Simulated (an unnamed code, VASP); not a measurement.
Bi in VASP and in the unnamed code

```xyz
2
Lattice="3.2555 0.0000 0.0200 0.0000 3.2556 0.0000 -0.0412 0.0000 6.5110" Properties=species:S:1:pos:R:3 pbc="T T T"
Bi    1.6175    0.0000    1.6376
Bi    1.5969    0.0000    4.8934
```

Alike in both runs: functional r2SCAN; k mesh 12 × 12 × 6; occupations fermi-dirac, width 0.05 eV; no spin polarisation.

The unnamed code relaxed the structure, and its values are those at the end. VASP's run is a single point on that final structure, the one shown.

```csv
,VASP,unnamed code
version,VASP 6.6.1,unnamed code
potentials or method,"VASP PAW PBE potentials, release 64 (Bi_d)","PAW with the unnamed code's default frozen-core files, scalar-relativistic"
plane-wave cutoff (eV),550,500
valence electrons in the cell,30,30
```

```tsv
	VASP	unnamed code	unnamed code less VASP
pressure (GPa)	0.0	0.0	+0.04
```

VASP's potentials were made for PBE, not for r2SCAN. The functional is the same, so the differences come from potentials, cutoffs and numerics.

Spin-orbit coupling is off throughout.

How long it took:

- unnamed code: 128 s of wall time on 1 thread of an Intel Xeon 6975P-C (Granite Rapids), started by `dft run input.yaml --threads 1 --pin off --max-ram 3072MiB --backend cpu --events-out ev --progress --plain --runs-dir out`.

Each time is that of a single run on a host shared with other jobs, which can slow it. The unnamed code's time covers its whole relaxation, of 7 steps. The unnamed code was a development build. These times show the scale of the cost.
